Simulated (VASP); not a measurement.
SiF:

```
CELL_PARAMETERS angstrom
3.91758 0.00000 0.00000
-1.95879 3.39272 0.00000
0.00000 0.00000 6.04607
ATOMIC_POSITIONS crystal
Si 0.66667 0.33333 0.94267
Si 0.33333 0.66667 0.05733
F 0.66667 0.33333 0.67642
F 0.33333 0.66667 0.32358
```

| Item | Value |
| --- | --- |
| Program | VASP 6.6.1 |
| Task | relaxation of shape and atoms at fixed volume |
| Functional | PBE |
| Potentials or basis | VASP PAW PBE potentials, release 64 (Si, F) |
| Cutoff | 600 eV |
| k mesh | 12 × 12 × 6 |
| Occupations | gaussian, width 0.02 eV |
| Spin | no spin polarisation |

At the start: pressure 2.9 GPa; volume 20.09 Å³/atom.

**Question.** Where does the relaxation end?

**Answer.** Over 11 steps the energy falls by 6.5 meV/atom; space group P-3m1 (No. 164, to 0.1 Å) before and after.

The path:
| step | energy change (eV) | largest force (eV/Å) | pressure (GPa) | volume (Å³) |
| --- | --- | --- | --- | --- |
| 1 | 0.0000 | 0.7698 | 2.87 | 80.36 |
| 2 | 0.1082 | 1.8404 | -1.16 | 80.36 |
| 3 | -0.0126 | 0.1559 | 1.69 | 80.36 |
| 4 | -0.0126 | 0.1420 | 1.75 | 80.36 |
| 5 | -0.0159 | 0.1136 | 1.52 | 80.36 |
| 6 | -0.0202 | 0.1064 | 0.84 | 80.36 |
| 7 | -0.0233 | 0.0470 | 0.67 | 80.36 |
| 8 | -0.0259 | 0.0607 | 0.29 | 80.36 |
| 9 | -0.0220 | 0.3466 | 0.82 | 80.36 |
| 10 | -0.0260 | 0.0108 | 0.36 | 80.36 |
| 11 | -0.0260 | 0.0097 | 0.35 | 80.36 |

Final structure:
```xyz
4
Lattice="3.9589 0.0000 0.0000 -1.9795 3.4285 0.0000 0.0000 0.0000 5.9204" Properties=species:S:1:pos:R:3 pbc="T T T"
Si    1.9795    1.1428    5.5741
Si    0.0000    2.2857    0.3463
F     1.9795    1.1428    3.9415
F     0.0000    2.2857    1.9789
```

The PBE cell relaxation behind this (4 atoms in its input) took 6.6 min (wall time) on one MPI rank of AMD EPYC 9R45 (Zen 5). Launch command: `mpirun -np 1 vasp_std > vasp.out`. The host was shared with other jobs, which can slow a run.
